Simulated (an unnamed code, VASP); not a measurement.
## ZnO in VASP and in the unnamed code

```
Zn O
1.0
     2.99463    0.00000    0.00000
    -1.49732    2.59343    0.00000
     0.00000    0.00000    5.13965
Zn O
2 2
Cartesian
  0.0000 0.0000 0.0000
  0.0000 0.0000 2.5698
  0.0000 1.7290 1.2849
  1.4973 0.8645 3.8547
```

Alike in both runs: task single point; functional PBE; k mesh 9 × 9 × 4; no spin polarisation.

|  | VASP | unnamed code |
| --- | --- | --- |
| version | VASP 6.6.1 | unnamed code |
| potentials or method | VASP PAW PBE potentials, release 64 (Zn, O_h) | plane waves, PAW |
| plane-wave cutoff (eV) | 1340 | 420 |
| occupations | gaussian, width 0.01 eV | fixed |
| valence electrons in the cell | 36 | 36 |

```csv
,VASP,unnamed code,unnamed code less VASP
gap on the k mesh at the Fermi level (eV),0.67,0.69,+0.024
pressure (GPa),6.1,5.3,-0.89
"traceless stress, the component that is largest in VASP (GPa)",0.59,0.53,-0.062
```

How long it took:

|  | VASP | unnamed code |
| --- | --- | --- |
| wall time | not given | 1.2 s |
| run on | 1 core | 2 threads |
| processor | AMD EPYC 9R45 (Zen 5) | Arm Neoverse V1 |
| launch command | `mpirun -np 1 vasp_std > vasp.out` | `dft run input.yaml --threads 2 --pin off --max-ram 2764MiB --backend cpu --events-out ev --progress --plain --runs-dir out` |

Each time is that of a single run on a shared host, so it is rough. A run may also have computed things that aren't shown. The unnamed code was a development build. These times show the scale of the cost.
